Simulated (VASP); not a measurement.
# WSe2 in VASP: single point with PBEsol

Aim: the single point of WSe2 with PBEsol.

All numbers are computed with VASP 6.6.1; they aren't measurements. Logs are shortened: lines on timing, memory, paths and dates and some standing lists are left out, and cuts for length are marked.

## Step 1: The cell of the first run

The cell holds a slab with vacuum, 9 atoms: a = 3.271 Å, b = 3.271 Å, c = 29.180 Å, α = 90.00°, β = 90.00°, γ = 120.00°.

## Step 2: Single point, PBEsol

The input, INCAR:

```
PREC     = Accurate       # precision mode
ENCUT    = 500            # plane-wave cutoff, eV
EDIFF    = 1E-6           # SCF threshold, eV
ISMEAR   = 0              # smearing method
SIGMA    = 0.02           # smearing width, eV
LREAL    = F              # projectors in reciprocal space
LASPH    = T              # aspherical terms in the spheres
NELM     = 120            # most SCF steps
ALGO     = Normal         # electronic algorithm
ISIF     = 2              # what is computed and relaxed
LWAVE    = F              # write WAVECAR
LCHARG   = T              # write CHGCAR
GGA      = PS             # functional
LELF     = T              # ELF
LVHAR    = T            
NBANDS   = 49             # bands
GGA_COMPAT= F
```

The input, KPOINTS:

```
Automatic mesh
0
Gamma
  9 9 1
```

The input, POSCAR:

```
WSe2
1.0
    3.2707901318      0.0000000028      0.0000000000
   -1.6353950684      2.8325873432      0.0000000000
    0.0000000000      0.0000000000     29.1801514629
W Se
3 6
Direct
    0.6666666667      0.3333333333      0.0000000000
    0.3333333333      0.6666666667      0.7735495086
    0.3333333333      0.6666666667      0.2264504914
    0.3333333333      0.6666666667      0.0573775454
    0.6666666667      0.3333333333      0.8309358039
    0.6666666667      0.3333333333      0.2837569590
    0.3333333333      0.6666666667      0.9426224546
    0.6666666667      0.3333333333      0.7162430410
    0.6666666667      0.3333333333      0.1690641961
```

Potentials or basis: VASP PAW PBE potentials, release 64 (W_sv, Se).

The run is started by

```sh
cat potpaw_PBE.64/W_sv/POTCAR potpaw_PBE.64/Se/POTCAR > POTCAR
mpirun -np 1 vasp_std > vasp.out
```

OUTCAR:

```text
PREC = Accurate
   ENCUT = 500
   EDIFF = 1E-6
   ISMEAR = 0
   LREAL = F
   LASPH = T
   NELM = 120
   ISIF = 2
   GGA = PS

 ion  position               nearest neighbor table
   1  0.667  0.333  0.000-   4 2.52   7 2.52   4 2.52   7 2.52   4 2.52   7 2.52
   2  0.333  0.667  0.774-   8 2.52   8 2.52   8 2.52   5 2.52   5 2.52   5 2.52
   3  0.333  0.667  0.226-   6 2.52   6 2.52   6 2.52   9 2.52   9 2.52   9 2.52
   4  0.333  0.667  0.057-   1 2.52   1 2.52   1 2.52
   5  0.667  0.333  0.831-   2 2.52   2 2.52   2 2.52
   6  0.667  0.333  0.284-   3 2.52   3 2.52   3 2.52
   7  0.333  0.667  0.943-   1 2.52   1 2.52   1 2.52
   8  0.667  0.333  0.716-   2 2.52   2 2.52   2 2.52
   9  0.667  0.333  0.169-   3 2.52   3 2.52   3 2.52

  LATTYP: Found a hexagonal cell.
 ALAT       =     3.2707901318
 C/A-ratio  =     8.9214380278

  Lattice vectors:

 A1 = (   3.2707901318,   0.0000000028,   0.0000000000)
 A2 = (  -1.6353950684,   2.8325873432,   0.0000000000)
 A3 = (   0.0000000000,   0.0000000000,  29.1801514629)

Analysis of symmetry for initial positions (statically):
=====================================================================
 Subroutine PRICEL returns:
 Original cell was already a primitive cell.

 Routine SETGRP: Setting up the symmetry group for a
 hexagonal supercell.

 Subroutine GETGRP returns: Found 12 space group operations
 (whereof 12 operations were pure point group operations)
 out of a pool of 24 trial point group operations.

The static configuration has the point symmetry D_3h.

Analysis of symmetry for dynamics (positions and initial velocities):
=====================================================================
 Subroutine PRICEL returns:
 Original cell was already a primitive cell.

 Routine SETGRP: Setting up the symmetry group for a
 hexagonal supercell.

 Subroutine GETGRP returns: Found 12 space group operations
 (whereof 12 operations were pure point group operations)
 out of a pool of 24 trial point group operations.

The dynamic configuration has the point symmetry D_3h.

 Subroutine INISYM returns: Found 12 space group operations
 (whereof 12 operations are pure point group operations),
 and found     1 'primitive' translations

----------------------------------------------------------------------------------------

                                     Primitive cell

  volume of cell :     270.3482

  direct lattice vectors                    reciprocal lattice vectors
     3.270790132  0.000000003  0.000000000     0.305736522  0.176517064  0.000000000
    -1.635395068  2.832587343  0.000000000    -0.000000000  0.353034127  0.000000000
     0.000000000  0.000000000 29.180151463     0.000000000  0.000000000  0.034269870

  length of vectors
     3.270790132  3.270790132 29.180151463     0.353034127  0.353034127  0.034269870

  position of ions in fractional coordinates (direct lattice)
     0.666666667  0.333333333  0.000000000
     0.333333333  0.666666667  0.773549509
     0.333333333  0.666666667  0.226450491
     0.333333333  0.666666667  0.057377545
     0.666666667  0.333333333  0.830935804
     0.666666667  0.333333333  0.283756959
     0.333333333  0.666666667  0.942622455
     0.666666667  0.333333333  0.716243041
     0.666666667  0.333333333  0.169064196

  ion indices of the primitive-cell ions
   primitive index   ion index
                 1           1
                 2           2
                 3           3
                 4           4
                 5           5
                 6           6
                 7           7
                 8           8
                 9           9

----------------------------------------------------------------------------------------

 KPOINTS: Automatic mesh

Automatic generation of k-mesh.
 Grid dimensions read from file:
 generate k-points for:    9    9    1

 Generating k-lattice:

  Cartesian coordinates                     Fractional coordinates (reciprocal lattice)
     0.033970725  0.019613007  0.000000000     0.111111111  0.000000000  0.000000000
    -0.000000000  0.039226014  0.000000000    -0.000000000  0.111111111  0.000000000
     0.000000000  0.000000000  0.034269870     0.000000000  0.000000000  1.000000000

  Length of vectors
     0.039226014  0.039226014  0.034269870

  Shift w.r.t. Gamma in fractional coordinates (k-lattice)
     0.000000000  0.000000000  0.000000000

 Subroutine IBZKPT returns following result:
 ===========================================

 Found     12 irreducible k-points:

 Following reciprocal coordinates:
            Coordinates               Weight
  0.000000  0.000000  0.000000      1.000000
  0.111111  0.000000  0.000000      6.000000
  0.222222  0.000000  0.000000      6.000000
  0.333333  0.000000  0.000000      6.000000
  0.444444  0.000000  0.000000      6.000000
  0.111111  0.111111  0.000000      6.000000
  0.222222  0.111111  0.000000     12.000000
  0.333333  0.111111  0.000000     12.000000
  0.444444  0.111111  0.000000      6.000000
  0.222222  0.222222  0.000000      6.000000
  0.333333  0.222222  0.000000     12.000000
  0.333333  0.333333  0.000000      2.000000
   k-points           NKPTS =     12   k-points in BZ     NKDIM =     12   number of bands    NBANDS=     49
   number of dos      NEDOS =    301   number of ions     NIONS =      9
   total plane-waves  NPLWV = 124416
   dimension x,y,z NGX =    24 NGY =   24 NGZ =  216
   dimension x,y,z NGXF=    48 NGYF=   48 NGZF=  432
   ions per type =               3   6
   NGX,Y,Z   is equivalent  to a cutoff of  12.20, 12.20, 12.31 a.u.
   NGXF,Y,Z  is equivalent  to a cutoff of  24.40, 24.40, 24.61 a.u.
 SYSTEM =  unknown system
   PREC   = accura    normal or accurate (medium, high low for compatibility)
   ISTART =      0    job   : 0-new  1-cont  2-samecut
   ICHARG =      2    charge: 1-file 2-atom 10-const
   ISPIN  =      1    spin polarized calculation?
   LNONCOLLINEAR =      F non collinear calculations
   LSORBIT =      F    spin-orbit coupling
   LASPH  =      T    aspherical Exc in radial PAW
   ENCUT  =  500.0 eV  36.75 Ry    6.06 a.u.   5.96  5.96 53.20*2*pi/ulx,y,z
   NELM   =    120;   NELMIN=  2; NELMDL= -5     # of ELM steps
   EDIFF  = 0.1E-05   stopping-criterion for ELM
   LREAL  =      F    real-space projection
   EDIFFG = 0.1E-04   stopping-criterion for IOM
   NSW    =      0    number of steps for IOM
   IBRION =     -1    ionic relax: 0-MD 1-quasi-New 2-CG
   NFREE  =      0    steps in history (QN), initial steepest desc. (CG)
   ISIF   =      2    stress and relaxation
   ISYM   =      2    0-nonsym 1-usesym 2-fastsym
   POTIM  = 0.5000    time-step for ionic-motion
   TEBEG  =    0.0;   TEEND  =   0.0 temperature during run
   PSTRESS=    0.0 pullay stress
   NELECT =      78.0000    total number of electrons
   NUPDOWN=      -1.0000    fix difference up-down
   EMIN   =  10.00;   EMAX   =-10.00  energy-range for DOS
   EFERMI =   0.00;   METHOD = LEGACY
   ISMEAR =     0;   SIGMA  =   0.02  broadening in eV -4-tet -1-fermi 0-gaus
   EFERMI_NEDOS =   21; number of points for ismear=-14 and -15
   IALGO  =     38    algorithm
   IMIX   =      4    mixing-type and parameters
     AMIX     =   0.40;   BMIX     =  1.00
     AMIX_MAG =   1.60;   BMIX_MAG =  1.00
  volume/ion in A,a.u.               =      30.04       202.71
  Fermi-wavevector in a.u.,A,eV,Ry     =   1.081762  2.044234 15.921670  1.170210
  Thomas-Fermi vector in A             =   2.217787
   LORBIT       =      0    0 simple, 1 ext, 2 COOP (PROOUT), +10 PAW based schemes
   GGA     = PS    functional components
   LHFCALC =     F    Hartree Fock is set to
   AEXX    =    0.0000 exact exchange contribution
   IVDW    =     0    specifies the selected vdW correction
   LEPSILON=     F    determine dielectric tensor
   LRPA    =     F    only Hartree local field effects (RPA)
 non-spin polarized calculation
 Gauss-broadening in eV      SIGMA  =   0.02
  energy-cutoff  :      500.00
  volume of cell :      270.35
 maximum number of plane-waves:      6918
 NGX is ok and might be reduce to    24

 number of electron      77.9999993 magnetization

 Free energy of the ion-electron system (eV)
  ---------------------------------------------------
  ext. energy  EPLUGINS =         0.00000000
  ---------------------------------------------------
  free energy    TOTEN  =       -69.78597414 eV

  energy without entropy =      -69.78597414  energy(sigma->0) =      -69.78597414

 E-fermi :   2.5335     XC(G=0):  -7.6799

 val. band max:        2.3879664452   @ k =   0.0000   0.0000   0.0000
 cond. band min:       3.7210322617   @ k =   0.2222   0.1111   0.0000
 fundamental gap:      1.3330658165
 Fermi energy:         2.5334783924

 k-point     1 :       0.0000    0.0000    0.0000
  band No.  band energies     occupation
      1     -71.6982      2.00000
      2     -71.6955      2.00000
      3     -71.6955      2.00000
      4     -35.9636      2.00000
      5     -35.9611      2.00000
      6     -35.9611      2.00000
[... 41 lines left out ...]
     48       5.5005      0.00000
     49       5.5359      0.00000

 k-point     2 :       0.1111    0.0000    0.0000
  band No.  band energies     occupation
      1     -71.6969      2.00000
      2     -71.6942      2.00000
      3     -71.6942      2.00000
      4     -35.9580      2.00000
      5     -35.9555      2.00000
      6     -35.9554      2.00000
[... 41 lines left out ...]
     48       5.3153      0.00000
     49       5.6288      0.00000

 k-point     3 :       0.2222    0.0000    0.0000
  band No.  band energies     occupation
      1     -71.6936      2.00000
      2     -71.6908      2.00000
      3     -71.6908      2.00000
      4     -35.9435      2.00000
      5     -35.9410      2.00000
      6     -35.9410      2.00000
[... 41 lines left out ...]
     48       5.3331      0.00000
     49       6.1654      0.00000

 k-point     4 :       0.3333    0.0000    0.0000
  band No.  band energies     occupation
      1     -71.6897      2.00000
      2     -71.6870      2.00000
      3     -71.6870      2.00000
      4     -36.0013      2.00000
      5     -35.9986      2.00000
      6     -35.9986      2.00000
[... 353 lines left out ...]
     48       5.5067      0.00000
     49       6.5194      0.00000

 k-point    11 :       0.3333    0.2222    0.0000
  band No.  band energies     occupation
      1     -71.6862      2.00000
      2     -71.6834      2.00000
      3     -71.6834      2.00000
      4     -36.0255      2.00000
      5     -36.0229      2.00000
      6     -36.0229      2.00000
[... 41 lines left out ...]
     48       5.6379      0.00000
     49       6.6834      0.00000

 k-point    12 :       0.3333    0.3333    0.0000
  band No.  band energies     occupation
      1     -71.6855      2.00000
      2     -71.6828      2.00000
      3     -71.6827      2.00000
      4     -36.0002      2.00000
      5     -35.9976      2.00000
      6     -35.9976      2.00000
[... 41 lines left out ...]
     48       5.8391      0.00000
     49       7.1180      0.00000

------------------------ aborting loop because EDIFF is reached ----------------------------------------

  FORCE on cell =-STRESS in cart. coord.  units (eV):
  Direction    XX          YY          ZZ          XY          YZ          ZX
  --------------------------------------------------------------------------------------
  -------------------------------------------------------------------------------------
  Total        0.4226572      0.4226572      0.5965608     -0.0000000      0.0000000     -0.0000000
  in kB        2.5048132      2.5048132      3.5354261     -0.0000000      0.0000000     -0.0000000
  external PRESSURE =       2.8483509 kB  Pullay stress =       0.0000000 kB

 VOLUME and BASIS-vectors are now :
 -----------------------------------------------------------------------------
  energy-cutoff  :      500.00
  volume of cell :      270.35
      direct lattice vectors                 reciprocal lattice vectors
     3.270790132  0.000000003  0.000000000     0.305736522  0.176517064  0.000000000
    -1.635395068  2.832587343  0.000000000    -0.000000000  0.353034127  0.000000000
     0.000000000  0.000000000 29.180151463     0.000000000  0.000000000  0.034269870

 POSITION                                       TOTAL-FORCE (eV/Angst)
 -----------------------------------------------------------------------------------
      1.63540      0.94420      0.00000         0.000000     -0.000000      0.000000
     -0.00000      1.88839     22.57229        -0.000000     -0.000000     -0.000435
     -0.00000      1.88839      6.60786         0.000000      0.000000      0.000435
     -0.00000      1.88839      1.67429        -0.000000     -0.000000      0.061718
      1.63540      0.94420     24.24683        -0.000000      0.000000      0.062040
      1.63540      0.94420      8.28007        -0.000000     -0.000000      0.062690
     -0.00000      1.88839     27.50587        -0.000000     -0.000000     -0.061718
      1.63540      0.94420     20.90008        -0.000000      0.000000     -0.062690
      1.63540      0.94420      4.93332        -0.000000      0.000000     -0.062040
 -----------------------------------------------------------------------------------
    total drift:                                0.000000     -0.000000      0.000000

  FREE ENERGIE OF THE ION-ELECTRON SYSTEM (eV)
  ---------------------------------------------------
  free  energy   TOTEN  =       -69.7859741433 eV

  energy  without entropy=      -69.7859741433  energy(sigma->0) =      -69.78597414
```

It took 4.2 min on 1 thread of Intel Xeon 8481C, shared host; peak memory 0.4 GiB.

Results:

* Free energy: -69.7860 eV
* Largest force: 0.063 eV/Å
* Band gap on the k mesh: 1.33 eV (least direct gap 1.62 eV)

Forces in eV/Å, atoms in the order of the input:
```
W    0.000  0.000  0.000
W    0.000  0.000  0.000
W    0.000  0.000  0.000
Se   0.000  0.000  0.062
Se   0.000  0.000  0.062
Se   0.000  0.000  0.063
Se   0.000  0.000 -0.062
Se   0.000  0.000 -0.063
Se   0.000  0.000 -0.062
```

Levels at points of the mesh, in eV from the valence-band top:
```
           k point  band 35  band 36  band 37  band 38  band 39  band 40  band 41  band 42  band 43  band 44
(0.00, 0.00, 0.00)    -1.30    -1.30    -0.80    -0.29     0.00     2.89     2.89     2.91     2.91     2.92
```

Caveat: there is no dipole correction, which matters where the two faces differ; the PAW data sets were made with another functional, which shifts forces and pressure a little; spin-orbit coupling is left out, which moves the levels of the heavy elements.
